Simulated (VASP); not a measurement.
## CmSe2: single point with PBE

Crystal: CmSe2.

```
Cm Se
1.0
     0.00000    3.74855    3.74855
     3.74855    0.00000    3.74855
     3.74855    3.74855    0.00000
Cm Se
1 2
Cartesian
  0.0000 0.0000 0.0000
  1.8743 1.8743 1.8743
  5.6228 5.6228 5.6228
```

| Property | Result |
| --- | --- |
| Program | VASP 6.6.1 |
| Task | single point |
| Functional | PBE |
| Potentials or basis | VASP PAW PBE potentials, release 64 (Cm, Se) |
| Cutoff | 520 eV |
| k mesh | 6 × 6 × 6 |
| Occupations | gaussian, width 0.05 eV |
| Spin | collinear spin |
| Starting moments | [6.0, 0.0, 0.0] μB |

The pressure is -8.4 GPa. The net moment is -6.13 μB per cell. The site moments are Cm -6.64; Se +0.26 μB. The valence electrons inside the program's atomic spheres are Cm 15.85; Se 3.75.

Levels at points of the mesh, in eV from the Fermi level:
Spin up:
```
           k point  band 10  band 11  band 12  band 13  band 14  band 15
(0.00, 0.00, 0.00)    -0.21    -0.21    -0.21     1.51     1.52     1.52
(0.50, 0.00, 0.00)    -1.41    -1.09    -1.09     1.37     1.45     1.45
(0.50, 0.50, 0.00)    -0.23    -0.23     0.09     1.41     1.42     1.42
```
Spin down:
| k point | band 16 | band 17 | band 18 | band 19 | band 20 | band 21 |
| --- | --- | --- | --- | --- | --- | --- |
| (0.00, 0.00, 0.00) | -2.30 | 0.46 | 0.46 | 0.46 | 2.42 | 2.57 |
| (0.50, 0.00, 0.00) | -1.69 | -0.87 | -0.61 | -0.61 | 2.97 | 2.97 |
| (0.50, 0.50, 0.00) | -1.64 | -0.14 | -0.14 | 1.11 | 1.96 | 3.42 |

It took 9.4 min on 1 thread of Intel(R) Xeon(R) Platinum 8259CL CPU @ 2.50GHz (Skylake/Cascade Lake) (shared host), peak memory 0.34 GiB.

Caveat: the magnetic or orbital state may not be the lowest; the cell stands under tension; spin-orbit coupling is left out, which moves the levels of the heavy elements. With open d or f shells a metallic result of PBE can be an artefact of self-interaction; +U or a hybrid may open a gap.
